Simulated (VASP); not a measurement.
# PtS2 in VASP: a series of runs

PtS2 is run at these levels: PBE+D3(BJ); tasks: single point.

Program: VASP 6.6.1. These are calculated values, not measurements. Logs are shortened: lines on timing, memory, paths and dates and some standing lists are left out, and cuts for length are marked.

## 1. The cell of the first run

The cell holds a slab with vacuum, 6 atoms: a = 3.543 Å, b = 5.039 Å, c = 18.114 Å, α = 90.00°, β = 90.00°, γ = 90.00°.

## 2. Single point, PBE+D3(BJ)

The input, INCAR:

```
SYSTEM = PtS2
  PREC = Accurate
  ENCUT = 400
  EDIFF = 1E-6
  ISMEAR = -1
  SIGMA = 0.15
  LREAL = .False.
  LASPH = .True.
  NELM = 120
  ALGO = Normal
  ISIF = 2
  LWAVE = .False.
  LCHARG = .True.
  LDIPOL = .True.
  IDIPOL = 3
  DIPOL = 0.5 0.5 0.500
  GGA = PE
  IVDW = 12
  LELF = .True.
  LVHAR = .True.
  LVACPOTAV = .True.
  NBANDS = 31
  GGA_COMPAT = .False.
  NELMDL = -8
```

The input, KPOINTS:

```
Automatic mesh
0
Gamma
  6 4 1
  0 0 0
```

The input, POSCAR:

```
PtS2
1.0
    3.5431999994      0.0000000000      0.0000000000
    0.0000000000      5.0388000000      0.0000000000
    0.0000000000      0.0000000000     18.1141686944
Pt S
2 4
Direct
    0.0000000000      0.0000000000      0.3588351257
    0.4999999998      0.0000000000      0.5282329745
    0.5000000049      0.2270000000      0.4153010747
    0.9999999949      0.7730000000      0.4717670255
    0.0000000048      0.2270000000      0.5846989236
    0.4999999947      0.7730000000      0.6411648743
```

Potentials or basis: VASP PAW PBE potentials, release 64 (Pt, S).

Command:

```sh
> cat potpaw_PBE.64/Pt/POTCAR potpaw_PBE.64/S/POTCAR > POTCAR
> mpirun -np 1 vasp_std > vasp.out
```

OUTCAR:

```text
SYSTEM = PtS2
   PREC = Accurate
   ENCUT = 400
   EDIFF = 1E-6
   ISMEAR = -1
   LREAL = .False.
   LASPH = .True.
   NELM = 120
   ISIF = 2
   GGA = PE
   IVDW = 12
   NELMDL = -8
 IVDW          = 12

 ion  position               nearest neighbor table
   1  0.000  0.000  0.359-   3 2.34   3 2.34   4 2.34
   2  0.500  0.000  0.528-   4 2.34   5 2.34   4 2.34   6 2.34   3 2.34   5 2.34
   3  0.500  0.227  0.415-   1 2.34   1 2.34   2 2.34
   4  1.000  0.773  0.472-   2 2.34   2 2.34   1 2.34
   5  0.000  0.227  0.585-   2 2.34   2 2.34
   6  0.500  0.773  0.641-   2 2.34

  LATTYP: Found a simple orthorhombic cell.
 ALAT       =     3.5431999994
 B/A-ratio  =     1.4221043127
 C/A-ratio  =     5.1123754509

  Lattice vectors:

 A1 = (   3.5431999994,   0.0000000000,   0.0000000000)
 A2 = (   0.0000000000,   5.0388000000,   0.0000000000)
 A3 = (   0.0000000000,   0.0000000000,  18.1141686944)

Analysis of symmetry for initial positions (statically):
=====================================================================
 Subroutine PRICEL returns:
 Original cell was already a primitive cell.

 Routine SETGRP: Setting up the symmetry group for a
 simple orthorhombic supercell.

 Subroutine GETGRP returns: Found  2 space group operations
 (whereof  2 operations were pure point group operations)
 out of a pool of  8 trial point group operations.

The static configuration has the point symmetry C_1h.

Analysis of symmetry for dynamics (positions and initial velocities):
=====================================================================
 Subroutine PRICEL returns:
 Original cell was already a primitive cell.

 Routine SETGRP: Setting up the symmetry group for a
 simple orthorhombic supercell.

 Subroutine GETGRP returns: Found  2 space group operations
 (whereof  2 operations were pure point group operations)
 out of a pool of  8 trial point group operations.

The dynamic configuration has the point symmetry C_1h.

 Subroutine INISYM returns: Found  2 space group operations
 (whereof  2 operations are pure point group operations),
 and found     1 'primitive' translations

----------------------------------------------------------------------------------------

                                     Primitive cell

  volume of cell :     323.4009

  direct lattice vectors                    reciprocal lattice vectors
     3.543199999  0.000000000  0.000000000     0.282230752  0.000000000  0.000000000
     0.000000000  5.038800000  0.000000000     0.000000000  0.198459951  0.000000000
[... 89 lines left out ...]
   TEBEG  =    0.0;   TEEND  =   0.0 temperature during run
   PSTRESS=    0.0 pullay stress
   NELECT =      44.0000    total number of electrons
   NUPDOWN=      -1.0000    fix difference up-down
   EMIN   =  10.00;   EMAX   =-10.00  energy-range for DOS
   EFERMI =   0.00;   METHOD = LEGACY
   ISMEAR =    -1;   SIGMA  =   0.15  broadening in eV -4-tet -1-fermi 0-gaus
   EFERMI_NEDOS =   21; number of points for ismear=-14 and -15
   IALGO  =     38    algorithm
   IMIX   =      4    mixing-type and parameters
     AMIX     =   0.40;   BMIX     =  1.00
     AMIX_MAG =   1.60;   BMIX_MAG =  1.00
  volume/ion in A,a.u.               =      53.90       363.74
  Fermi-wavevector in a.u.,A,eV,Ry     =   0.842000  1.591149  9.646036  0.708964
  Thomas-Fermi vector in A             =   1.956635
   LORBIT       =      0    0 simple, 1 ext, 2 COOP (PROOUT), +10 PAW based schemes
   GGA     = PE    functional components
   LHFCALC =     F    Hartree Fock is set to
   AEXX    =    0.0000 exact exchange contribution
   IVDW    =    12    specifies the selected vdW correction
   LEPSILON=     F    determine dielectric tensor
   LRPA    =     F    only Hartree local field effects (RPA)
 non-spin polarized calculation
  energy-cutoff  :      400.00
  volume of cell :      323.40
 maximum number of plane-waves:      5924
 NGX is ok and might be reduce to    24

 dipolmoment           0.000000      0.000000     -0.000019 electrons x Angstroem

 number of electron      43.9999998 magnetization

 dipolmoment           0.000000      0.000000      0.201407 electrons x Angstroem

 Free energy of the ion-electron system (eV)
  ---------------------------------------------------
  ext. energy  EPLUGINS =         0.00000000
  ---------------------------------------------------
  free energy    TOTEN  =       -26.49225934 eV

  energy without entropy =      -26.11940808  energy(sigma->0) =      -26.30583371

 E-fermi :  -1.1801     XC(G=0):  -4.5801

 val. band max:       -1.2058321101   @ k =   0.3333   0.5000   0.0000
 cond. band min:      -1.1200667577   @ k =   0.1667   0.2500   0.0000
 fundamental gap:      0.0857653524
 Fermi energy:        -1.1800816211

 k-point     1 :       0.0000    0.0000    0.0000
  band No.  band energies     occupation
      1     -16.3140      2.00000
      2     -14.7762      2.00000
      3     -13.9946      2.00000
      4     -12.7016      2.00000
      5      -7.8459      2.00000
      6      -7.8043      2.00000
[... 397 lines left out ...]
     30       4.6018      0.00000
     31       5.9072      0.00000

------------------------ aborting loop because EDIFF is reached ----------------------------------------

 Edisp (eV)   -1.63741

 E8    (eV) :    -0.6857

  FORCE on cell =-STRESS in cart. coord.  units (eV):
  Direction    XX          YY          ZZ          XY          YZ          ZX
  --------------------------------------------------------------------------------------
  -------------------------------------------------------------------------------------
  Total      -0.95003    -0.91019    -0.97862     0.00000    -0.45554     0.00000
  in kB      -4.70659    -4.50924    -4.84822     0.00000    -2.25683     0.00000
  external pressure =       -4.69 kB  Pullay stress =        0.00 kB

 VOLUME and BASIS-vectors are now :
 -----------------------------------------------------------------------------
  energy-cutoff  :      400.00
  volume of cell :      323.40
      direct lattice vectors                 reciprocal lattice vectors
     3.543199999  0.000000000  0.000000000     0.282230752  0.000000000  0.000000000
     0.000000000  5.038800000  0.000000000     0.000000000  0.198459951  0.000000000
     0.000000000  0.000000000 18.114168694     0.000000000  0.000000000  0.055205404

 POSITION                                       TOTAL-FORCE (eV/Angst)
 -----------------------------------------------------------------------------------
      0.00000      0.00000      6.50000         0.000000      0.952945      1.491105
      1.77160      0.00000      9.56850         0.000000     -0.323355      0.429163
      1.77160      1.14381      7.52283         0.000000     -0.011346     -1.781244
      3.54320      3.89499      8.54567         0.000000     -1.474572     -0.269772
      0.00000      1.14381     10.59133         0.000000      0.796623      0.516045
      1.77160      3.89499     11.61417         0.000000      0.059705     -0.385297
 -----------------------------------------------------------------------------------
    total drift:                                0.000004      0.000244     -0.000093

  FREE ENERGIE OF THE ION-ELECTRON SYSTEM (eV)
  ---------------------------------------------------
  free  energy   TOTEN  =       -28.1296667690 eV

  energy  without entropy=      -27.7568155151  energy(sigma->0) =      -27.94324114

 vacuum level on the upper side and lower side of the slab         5.028         2.987
```

OSZICAR:

```text
N       E                     dE             d eps       ncg     rms          rms(c)
DAV:   1     0.285928588405E+03    0.28593E+03   -0.14630E+04   744   0.914E+02
DAV:   2     0.195013716300E+01   -0.28398E+03   -0.26930E+03  1019   0.197E+02
DAV:   3    -0.292188418217E+02   -0.31169E+02   -0.30435E+02   870   0.721E+01
[... 23 lines left out ...]
DAV:  27    -0.264922495990E+02   -0.11288E-04   -0.68454E-07   609   0.394E-03    0.121E-03
DAV:  28    -0.264922545787E+02   -0.49797E-05   -0.17875E-07   628   0.141E-03    0.125E-03
DAV:  29    -0.264922571028E+02   -0.25241E-05   -0.63341E-08   555   0.119E-03    0.656E-04
DAV:  30    -0.264922589671E+02   -0.18643E-05   -0.81116E-08   572   0.910E-04    0.292E-04
DAV:  31    -0.264922593366E+02   -0.36953E-06   -0.17082E-08   548   0.513E-04
   1 F= -.28129667E+02 E0= -.27943241E+02  d E =-.372851E+00
```

stdout:

```text
POSCAR found type information on POSCAR PtS
 POSCAR found :  2 types and       6 ions
 scaLAPACK will be used
 LDA part: xc-table for (Slater+PW92), standard interpolation
 POSCAR, INCAR and KPOINTS ok, starting setup
 FFT: planning ... GRIDC
 FFT: planning ... GRID_SOFT
 FFT: planning ... GRID
 WAVECAR not read
 entering main loop
 -----------------------------------------------------------------------------
|                                                                             |
|           W    W    AA    RRRRR   N    N  II  N    N   GGGG   !!!           |
|           W    W   A  A   R    R  NN   N  II  NN   N  G    G  !!!           |
|           W    W  A    A  R    R  N N  N  II  N N  N  G       !!!           |
|           W WW W  AAAAAA  RRRRR   N  N N  II  N  N N  G  GGG   !            |
|           WW  WW  A    A  R   R   N   NN  II  N   NN  G    G                |
|           W    W  A    A  R    R  N    N  II  N    N   GGGG   !!!           |
|                                                                             |
|     Did not find any points to average over, which means that no vacuum     |
|     field-free region was found. Please increase the size of  your cell     |
|     in the dimension of the dipole correction to obtain accurate            |
|     workfunction values.                                                    |
|                                                                             |
 -----------------------------------------------------------------------------
```

Wall time 3.6 min (1 thread of Intel Xeon (Emerald Rapids), shared host); peak memory 0.33 GiB.

What came out:

```
Free energy                : -28.1297 eV
Largest force              : 1.781 eV/Å
Band gap on the k mesh     : zero (bands 22 and 23 overlap by 0.84 eV)
Dispersion energy per atom : -0.273 eV
```

Forces on the atoms (eV/Å):
```
Pt   0.000  0.953  1.491
Pt   0.000 -0.323  0.429
S    0.000 -0.011 -1.781
S    0.000 -1.475 -0.270
S    0.000  0.797  0.516
S    0.000  0.060 -0.385
```

Caveat: three body term missing; spin-orbit coupling is left out, which moves the levels of the heavy elements.

## 3. Single point, PBE+D3(BJ)

This run uses another cell than the first one.

The input, INCAR:

```
PREC = Accurate
ENCUT = 400
EDIFF = 1E-6
ISMEAR = -1
SIGMA = 0.15
LREAL = False
LASPH = True
NELM = 120
ALGO = Normal
ISIF = 2
LWAVE = False
LCHARG = False
LDIPOL = True
IDIPOL = 3
DIPOL = 0.5 0.5 0.500
GGA = PE
IVDW = 12
NBANDS = 31
GGA_COMPAT = False
NELMDL = -8
```

The input, KPOINTS:

```
regular mesh
0
Gamma
  6 4 1
```

The input, POSCAR:

```
PtS2
1.0
    3.5431999994      0.0000000000      0.0000000000
    0.0000000000      5.0388000000      0.0000000000
    0.0000000000      0.0000000000     11.1141686944
Pt S
2 4
Direct
    0.0000000000      0.0000000000      0.2699257212
    0.4999999998      0.0000000000      0.5460148552
    0.5000000049      0.2270000000      0.3619554316
    0.9999999949      0.7730000000      0.4539851448
    0.0000000048      0.2270000000      0.6380445656
    0.4999999947      0.7730000000      0.7300742788
```

Potentials or basis: VASP PAW PBE potentials, release 64 (Pt, S).

Command:

```sh
> cat potpaw_PBE.64/Pt/POTCAR potpaw_PBE.64/S/POTCAR > POTCAR
> mpirun -np 1 vasp_std > vasp.out
```

Wall time 71 s (1 thread of Intel Xeon (Emerald Rapids), shared host); peak memory 0.25 GiB.

The run converged. Its results:

```
Free energy                : -28.1712 eV
Largest force              : 1.784 eV/Å
Band gap on the k mesh     : zero (bands 22 and 23 overlap by 0.84 eV)
Dispersion energy per atom : -0.281 eV
```

Forces on the atoms (eV/Å):
```
Pt   0.000  0.955  1.479
Pt   0.000 -0.326  0.434
S    0.000 -0.012 -1.784
S    0.000 -1.473 -0.271
S    0.000  0.799  0.518
S    0.000  0.058 -0.377
```

Levels at points of the mesh, in eV from the Fermi level:
```
           k point  band 19  band 20  band 21  band 22  band 23  band 24  band 25  band 26
(0.00, 0.00, 0.00)    -1.70    -1.00     0.07     0.47     0.48     0.89     0.90     2.09
(0.50, 0.00, 0.00)    -1.68    -1.50    -1.29    -0.89    -0.37     0.47     1.86     1.92
(0.00, 0.50, 0.00)    -1.52    -0.65    -0.27     0.32     0.37     0.95     1.14     1.85
(0.50, 0.50, 0.00)    -1.56    -1.50    -1.24    -0.18    -0.17     0.14     1.84     2.27
```

Caveat: three body term missing; spin-orbit coupling is left out, which moves the levels of the heavy elements.

## 4. Single point, PBE+D3(BJ)

This run uses another cell than the first one.

The input, INCAR:

```
SYSTEM = PtS2
PREC = Accurate
ENCUT = 400
EDIFF = 1E-6
ISMEAR = -1
SIGMA = 0.15
LREAL = .FALSE.
LASPH = .TRUE.
NELM = 120
ALGO = Normal
ISIF = 2
LWAVE = .FALSE.
LCHARG = .FALSE.
LDIPOL = .TRUE.
IDIPOL = 3
DIPOL = 0.5 0.5 0.500
GGA = PE
IVDW = 12
NBANDS = 31
GGA_COMPAT = .FALSE.
NELMDL = -8
```

The input, KPOINTS:

```
regular mesh
0
G
  6 4 1
  0 0 0
```

The input, POSCAR:

```
PtS2
1.0
    3.5431999994      0.0000000000      0.0000000000
    0.0000000000      5.0388000000      0.0000000000
    0.0000000000      0.0000000000     13.1141686944
Pt S
2 4
Direct
    0.0000000000      0.0000000000      0.3050136149
    0.4999999998      0.0000000000      0.5389972766
    0.5000000049      0.2270000000      0.3830081680
    0.9999999949      0.7730000000      0.4610027234
    0.0000000048      0.2270000000      0.6169918297
    0.4999999947      0.7730000000      0.6949863851
```

Command:

```sh
> cat potpaw_PBE.64/Pt/POTCAR potpaw_PBE.64/S/POTCAR > POTCAR
> mpirun -np 1 vasp_std > vasp.out
```

It took 1.7 min on 1 thread of Intel Xeon 8481C, shared host; peak memory 0.27 GiB.

Results (log left out):

| Property | Result |
| --- | --- |
| Free energy | -28.1456 eV |
| Largest force | 1.782 eV/Å |
| Band gap on the k mesh | zero (bands 22 and 23 overlap by 0.84 eV) |
| Dispersion energy per atom | -0.276 eV |

Forces in eV/Å, atoms in the order of the input:
```
Pt   0.000  0.953  1.487
Pt   0.000 -0.324  0.430
S    0.000 -0.011 -1.782
S    0.000 -1.475 -0.270
S    0.000  0.797  0.517
S    0.000  0.060 -0.383
```

Levels at points of the mesh, in eV from the Fermi level:
```
           k point  band 20  band 21  band 22  band 23  band 24  band 25
(0.00, 0.00, 0.00)    -1.01     0.08     0.47     0.48     0.89     0.89
(0.50, 0.00, 0.00)    -1.50    -1.29    -0.90    -0.38     0.47     1.86
(0.00, 0.50, 0.00)    -0.65    -0.28     0.32     0.37     0.94     1.14
(0.50, 0.50, 0.00)    -1.50    -1.24    -0.18    -0.17     0.13     1.83
```

Caveat: three body term missing; spin-orbit coupling is left out, which moves the levels of the heavy elements.

## 5. Overview

| cell | gap on the mesh (eV) | largest force (eV/Å) |
| --- | --- | --- |
| a = 3.543, b = 5.039, c = 18.114 Å, 6 atoms | none | 1.78 |
| a = 3.543, b = 5.039, c = 11.114 Å, 6 atoms | none | 1.78 |
| a = 3.543, b = 5.039, c = 13.114 Å, 6 atoms | none | 1.78 |

Alike in all rows: task single point; level PBE+D3(BJ); potentials or basis VASP PAW PBE potentials, release 64 (Pt, S); no spin polarisation; k mesh 6 × 4 × 1; cutoff (eV) 400; smearing fermi-dirac 0.15 eV.

Caveats: three body term missing; spin-orbit coupling is left out, which moves the levels of the heavy elements.

Total energies depend on the potentials used, so only differences within one code and one set of settings carry meaning.

The gap in the log of VASP goes by the Fermi energy; the results here count the filled bands.